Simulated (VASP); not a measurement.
# AgO2 (Fm-3m) in VASP: relaxation of cell and atoms with PBEsol

Aim: the relaxation of cell and atoms of AgO2 with PBEsol.

Program: VASP 6.6.1. These are calculated values, not measurements. Logs are shortened: lines on timing, memory, paths and dates and some standing lists are left out, and cuts for length are marked.

### 1 The cell of the first run

It takes space group Fm-3m (No. 225, cubic). Conventional cell: a = 4.934 Å, b = 4.934 Å, c = 4.934 Å, α = 90.00°, β = 90.00°, γ = 90.00°. Ag (site symmetry m-3m) has 8 O at 2.14 Å within 2.8 Å. Within 2.8 Å of O (site symmetry -43m) lie 4 Ag at 2.14 Å and 6 O at 2.47 Å.

### 2 Relaxation of cell and atoms, PBEsol

INCAR

```
SYSTEM = AgO2
PREC = Accurate
ENCUT = 600
EDIFF = 1E-7
ISMEAR = 0
SIGMA = 0.1
LREAL = .False.
LASPH = .True.
NELM = 120
ALGO = Normal
ISIF = 3
LWAVE = .False.
LCHARG = .False.
GGA = PS
IBRION = 2
NSW = 100
EDIFFG = -0.05
GGA_COMPAT = .False.
NELMIN = 4
```

KPOINTS

```
Automatic mesh
0
Gamma
  8 8 8
  0 0 0
```

POSCAR

```
AgO2
1.0
    0.0000000000      2.4671353846      2.4671353846
    2.4671353846      0.0000000000      2.4671353846
    2.4671353846      2.4671353846      0.0000000000
Ag O
1 2
Direct
    0.0000000000      0.0000000000      0.0000000000
    0.2500000000      0.2500000000      0.2500000000
    0.7500000000      0.7500000000      0.7500000000
```

Potentials or basis: VASP PAW PBE potentials, release 64 (Ag, O).

On the command line:

```console
cat potpaw_PBE.64/Ag/POTCAR potpaw_PBE.64/O/POTCAR > POTCAR
mpirun -np 1 vasp_std > vasp.out
```

OUTCAR:

```text
SYSTEM = AgO2
   PREC = Accurate
   ENCUT = 600
   EDIFF = 1E-7
   ISMEAR = 0
   LREAL = .False.
   LASPH = .True.
   NELM = 120
   ISIF = 3
   GGA = PS
   IBRION = 2
   NSW = 100
   EDIFFG = -0.05
   NELMIN = 4

 ion  position               nearest neighbor table
   1  0.000  0.000  0.000-   3 2.14   3 2.14   3 2.14   2 2.14   2 2.14   2 2.14   3 2.14   2 2.14

   2  0.250  0.250  0.250-   1 2.14   1 2.14   1 2.14   1 2.14
   3  0.750  0.750  0.750-   1 2.14   1 2.14   1 2.14   1 2.14

  LATTYP: Found a face centered cubic cell.
 ALAT       =     4.9342707692

  Lattice vectors:

 A1 = (   0.0000000000,   2.4671353846,   2.4671353846)
 A2 = (   2.4671353846,   0.0000000000,   2.4671353846)
 A3 = (   2.4671353846,   2.4671353846,   0.0000000000)

Analysis of symmetry for initial positions (statically):
=====================================================================
 Subroutine PRICEL returns:
 Original cell was already a primitive cell.

 Routine SETGRP: Setting up the symmetry group for a
 face centered cubic supercell.

 Subroutine GETGRP returns: Found 48 space group operations
 (whereof 48 operations were pure point group operations)
 out of a pool of 48 trial point group operations.

The static configuration has the point symmetry O_h .

Analysis of symmetry for dynamics (positions and initial velocities):
=====================================================================
 Subroutine PRICEL returns:
 Original cell was already a primitive cell.

 Routine SETGRP: Setting up the symmetry group for a
 face centered cubic supercell.

 Subroutine GETGRP returns: Found 48 space group operations
 (whereof 48 operations were pure point group operations)
 out of a pool of 48 trial point group operations.

The dynamic configuration has the point symmetry O_h .

 Subroutine INISYM returns: Found 48 space group operations
 (whereof 48 operations are pure point group operations),
 and found     1 'primitive' translations

----------------------------------------------------------------------------------------

                                     Primitive cell

  volume of cell :      30.0337

  direct lattice vectors                    reciprocal lattice vectors
     0.000000000  2.467135385  2.467135385    -0.202664192  0.202664192  0.202664192
     2.467135385  0.000000000  2.467135385     0.202664192 -0.202664192  0.202664192
     2.467135385  2.467135385  0.000000000     0.202664192  0.202664192 -0.202664192

  length of vectors
     3.489056321  3.489056321  3.489056321     0.351024678  0.351024678  0.351024678

  position of ions in fractional coordinates (direct lattice)
     0.000000000  0.000000000  0.000000000
     0.250000000  0.250000000  0.250000000
     0.750000000  0.750000000  0.750000000

  ion indices of the primitive-cell ions
   primitive index   ion index
                 1           1
                 2           2
                 3           3

----------------------------------------------------------------------------------------

 KPOINTS: Automatic mesh

Automatic generation of k-mesh.
 Grid dimensions read from file:
 generate k-points for:    8    8    8

 Generating k-lattice:

  Cartesian coordinates                     Fractional coordinates (reciprocal lattice)
    -0.025333024  0.025333024  0.025333024     0.125000000  0.000000000  0.000000000
     0.025333024 -0.025333024  0.025333024     0.000000000  0.125000000  0.000000000
     0.025333024  0.025333024 -0.025333024     0.000000000  0.000000000  0.125000000

  Length of vectors
     0.043878085  0.043878085  0.043878085

  Shift w.r.t. Gamma in fractional coordinates (k-lattice)
     0.000000000  0.000000000  0.000000000

 Subroutine IBZKPT returns following result:
 ===========================================

 Found     29 irreducible k-points:

 Following reciprocal coordinates:
            Coordinates               Weight
  0.000000  0.000000  0.000000      1.000000
  0.125000  0.000000  0.000000      8.000000
  0.250000  0.000000  0.000000      8.000000
  0.375000  0.000000  0.000000      8.000000
  0.500000  0.000000  0.000000      4.000000
  0.125000  0.125000  0.000000      6.000000
[... 16 lines left out ...]
  0.500000  0.250000  0.125000     48.000000
 -0.375000  0.250000  0.125000     24.000000
 [... further k-points ...]
   k-points           NKPTS =     29   k-points in BZ     NKDIM =     29   number of bands    NBANDS=     15
   number of dos      NEDOS =    301   number of ions     NIONS =      3
   total plane-waves  NPLWV =  21952
   dimension x,y,z NGX =    28 NGY =   28 NGZ =   28
   dimension x,y,z NGXF=    56 NGYF=   56 NGZF=   56
   ions per type =               1   2
   NGX,Y,Z   is equivalent  to a cutoff of  13.34, 13.34, 13.34 a.u.
   NGXF,Y,Z  is equivalent  to a cutoff of  26.68, 26.68, 26.68 a.u.
 SYSTEM =  AgO2
   PREC   = accura    normal or accurate (medium, high low for compatibility)
   ISTART =      0    job   : 0-new  1-cont  2-samecut
   ICHARG =      2    charge: 1-file 2-atom 10-const
   ISPIN  =      1    spin polarized calculation?
   LNONCOLLINEAR =      F non collinear calculations
   LSORBIT =      F    spin-orbit coupling
   LASPH  =      T    aspherical Exc in radial PAW
   ENCUT  =  600.0 eV  44.10 Ry    6.64 a.u.   6.97  6.97  6.97*2*pi/ulx,y,z
   NELM   =    120;   NELMIN=  4; NELMDL= -5     # of ELM steps
   EDIFF  = 0.1E-06   stopping-criterion for ELM
   LREAL  =      F    real-space projection
   EDIFFG = -.5E-01   stopping-criterion for IOM
   NSW    =    100    number of steps for IOM
   IBRION =      2    ionic relax: 0-MD 1-quasi-New 2-CG
   NFREE  =      1    steps in history (QN), initial steepest desc. (CG)
   ISIF   =      3    stress and relaxation
   ISYM   =      2    0-nonsym 1-usesym 2-fastsym
   POTIM  = 0.5000    time-step for ionic-motion
   TEBEG  =    0.0;   TEEND  =   0.0 temperature during run
   PSTRESS=    0.0 pullay stress
   NELECT =      23.0000    total number of electrons
   NUPDOWN=      -1.0000    fix difference up-down
   EMIN   =  10.00;   EMAX   =-10.00  energy-range for DOS
   EFERMI =   0.00;   METHOD = LEGACY
   ISMEAR =     0;   SIGMA  =   0.10  broadening in eV -4-tet -1-fermi 0-gaus
   EFERMI_NEDOS =   21; number of points for ismear=-14 and -15
   IALGO  =     38    algorithm
   IMIX   =      4    mixing-type and parameters
     AMIX     =   0.40;   BMIX     =  1.00
     AMIX_MAG =   1.60;   BMIX_MAG =  1.00
  volume/ion in A,a.u.               =      10.01        67.56
  Fermi-wavevector in a.u.,A,eV,Ry     =   1.497779  2.830392 30.522528  2.243343
  Thomas-Fermi vector in A             =   2.609623
   LORBIT       =      0    0 simple, 1 ext, 2 COOP (PROOUT), +10 PAW based schemes
   GGA     = PS    functional components
   LHFCALC =     F    Hartree Fock is set to
   AEXX    =    0.0000 exact exchange contribution
   IVDW    =     0    specifies the selected vdW correction
   LEPSILON=     F    determine dielectric tensor
   LRPA    =     F    only Hartree local field effects (RPA)
 conjugate gradient relaxation of ions
 non-spin polarized calculation
 Gauss-broadening in eV      SIGMA  =   0.10
  energy-cutoff  :      600.00
  volume of cell :       30.03
 maximum number of plane-waves:      1018
   NGX = 13   NGY = 13   NGZ = 13

--------------------------------------- Ionic step        1  -------------------------------------------

 number of electron      23.0000011 magnetization

 Free energy of the ion-electron system (eV)
  ---------------------------------------------------
  ext. energy  EPLUGINS =         0.00000000
  ---------------------------------------------------
  free energy    TOTEN  =       -12.24895109 eV

  energy without entropy =      -12.23455701  energy(sigma->0) =      -12.24175405

------------------------ aborting loop because EDIFF is reached ----------------------------------------

  FORCE on cell =-STRESS in cart. coord.  units (eV):
  Direction    XX          YY          ZZ          XY          YZ          ZX
  --------------------------------------------------------------------------------------
  -------------------------------------------------------------------------------------
  Total        3.2067335      3.2067335      3.2067335     -0.0000000     -0.0000000     -0.0000000
  in kB      171.0663183    171.0663183    171.0663183     -0.0000000     -0.0000000     -0.0000000
  external PRESSURE =     171.0663183 kB  Pullay stress =       0.0000000 kB
[... 59 lines left out ...]
  energy  without entropy=      -12.2675959388  energy(sigma->0) =      -12.27874734

--------------------------------------- Ionic step        3  -------------------------------------------

 number of electron      22.9999991 magnetization

 Free energy of the ion-electron system (eV)
  ---------------------------------------------------
  ext. energy  EPLUGINS =         0.00000000
  ---------------------------------------------------
  free energy    TOTEN  =       -12.37215781 eV

  energy without entropy =      -12.35394794  energy(sigma->0) =      -12.36305288

 E-fermi :   5.2163     XC(G=0): -12.0786

 val. band max:        5.1869360709   @ k =   0.5000   0.2500   0.0000
 cond. band min:       5.2241498949   @ k =  -0.1250   0.1250   0.0000
 fundamental gap:      0.0372138239
 Fermi energy:         5.2162778348

 k-point     1 :       0.0000    0.0000    0.0000
  band No.  band energies     occupation
      1     -14.0342      2.00000
      2     -10.9780      2.00000
      3      -1.9600      2.00000
      4      -1.9600      2.00000
      5      -1.9600      2.00000
      6       0.8518      2.00000
      7       0.8518      2.00000
      8       3.8007      2.00000
      9       3.8007      2.00000
     10       3.8007      2.00000
     11       5.5509      0.00000
     12       5.5509      0.00000
     13       5.5509      0.00000
     14       9.8764      0.00000
     15      16.9394      0.00000
[... 397 lines left out ...]
 k-point    24 :      -0.3750    0.2500    0.1250
  band No.  band energies     occupation
      1     -12.5686      2.00000
      2     -12.3958      2.00000
      3      -1.3597      2.00000
      4      -0.9064      2.00000
      5      -0.1626      2.00000
      6       0.5350      2.00000
      7       0.8108      2.00000
      8       1.4615      2.00000
      9       2.3625      2.00000
     10       2.5944      2.00000
     11       3.5615      2.00000
     12       5.1172      1.83875
     13       5.5738      0.00000
     14      14.6740      0.00000
     15      15.1152      0.00000

 [... further k-points ...]
[... 5 lines left out ...]
  --------------------------------------------------------------------------------------
  -------------------------------------------------------------------------------------
  Total       -0.0188426     -0.0188426     -0.0188426     -0.0000000      0.0000000      0.0000000
  in kB       -0.9272524     -0.9272524     -0.9272524     -0.0000000      0.0000000      0.0000000
  external PRESSURE =      -0.9272524 kB  Pullay stress =       0.0000000 kB
[... 18 lines left out ...]
  FREE ENERGIE OF THE ION-ELECTRON SYSTEM (eV)
  ---------------------------------------------------
  free  energy   TOTEN  =       -12.3721578118 eV

  energy  without entropy=      -12.3539479391  energy(sigma->0) =      -12.36305288

 reached required accuracy - stopping structural energy minimisation
```

It took 43 s on 1 thread of Intel Xeon (Emerald Rapids), shared host; peak memory 0.17 GiB.

What came out:

```
Free energy                           : -12.3722 eV
Relaxed volume                        : 10.85 Å³/atom
Relaxed cell                          : a = 3.584 Å, b = 3.584 Å, c = 3.584 Å, α = 60.00°, β = 60.00°, γ = 60.00°
Space group after relaxing (to 0.1 Å) : Fm-3m (No. 225)
Energy gained by relaxing             : 41.1 meV/atom
Ionic steps                           : 3
Pressure after relaxing               : -0.1 GPa
Band gap on the k mesh                : zero (an odd number of electrons rules out a gap without spin polarisation)
```

Step by step:
| step | energy change (eV) | largest force (eV/Å) | pressure (GPa) | volume (Å³) |
| --- | --- | --- | --- | --- |
| 1 | 0.0000 | 0.0000 | 17.11 | 30.03 |
| 2 | -0.0409 | 0.0000 | -10.27 | 34.92 |
| 3 | -0.1232 | 0.0000 | -0.09 | 32.56 |

Final structure:
```xyz
3
Lattice="0.0000 2.5344 2.5344 2.5344 0.0000 2.5344 2.5344 2.5344 0.0000" Properties=species:S:1:pos:R:3 pbc="T T T"
Ag    0.0000    0.0000    0.0000
O     1.2672    1.2672    1.2672
O     3.8016    3.8016    3.8016
```

Levels at points of the mesh, in eV from the Fermi level:
```
           k point  band 9  band 10  band 11  band 12  band 13  band 14
(0.00, 0.00, 0.00)   -1.42    -1.42     0.33     0.33     0.33     4.66
(0.50, 0.00, 0.00)   -3.03    -2.91    -2.91     0.31     0.31     9.22
(0.50, 0.50, 0.00)   -3.37    -3.27    -0.62     0.47     0.47     9.06
```

Caveat: the PAW data sets were made with another functional, which shifts forces and pressure a little; an odd number of electrons without spin polarisation forces a metal; a magnetic or distorted state may lie lower.

The gap in the log of VASP goes by the Fermi energy; the results here count the filled bands.